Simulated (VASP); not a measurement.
SrCl2, 3 atoms in the cell. The cell holds a slab with vacuum, 3 atoms: a = 4.432 Å, b = 4.432 Å, c = 30.643 Å, α = 90.00°, β = 90.00°, γ = 120.00°. 

| Item | Value |
| --- | --- |
| Program | VASP 6.6.1 |
| Task | single point |
| Functional | r2SCAN |
| Potentials or basis | VASP PAW PBE potentials, release 64 (Sr_sv, Cl) |
| Cutoff | 520 eV |
| k mesh | 6 × 6 × 1 |
| Occupations | gaussian, width 0.01 eV |
| Spin | no spin polarisation |
| Dipole correction | yes |
| Further INCAR settings | ALGO = Normal; EDIFF = 1e-06; NBANDS = 19 |

Potentials or basis: VASP PAW PBE potentials, release 64 (Sr_sv, Cl).

Command:

```sh
$ cat potpaw_PBE.64/Sr_sv/POTCAR potpaw_PBE.64/Cl/POTCAR > POTCAR
$ cp INCAR.step1 INCAR
$ mpirun -np 1 vasp_std > vasp.out
$ cp INCAR.step2 INCAR
$ mpirun -np 1 vasp_std > vasp.out
```

Hardware: 1 thread of Intel(R) Xeon(R) 6975P-C (Granite Rapids), with other jobs on the host.

Problem. How long does it take, and how much memory?

Solution. Run time: 6.1 min on 1 thread of Intel(R) Xeon(R) 6975P-C (Granite Rapids), on a shared host, peak memory 0.72 GiB. Counts: k points 7.
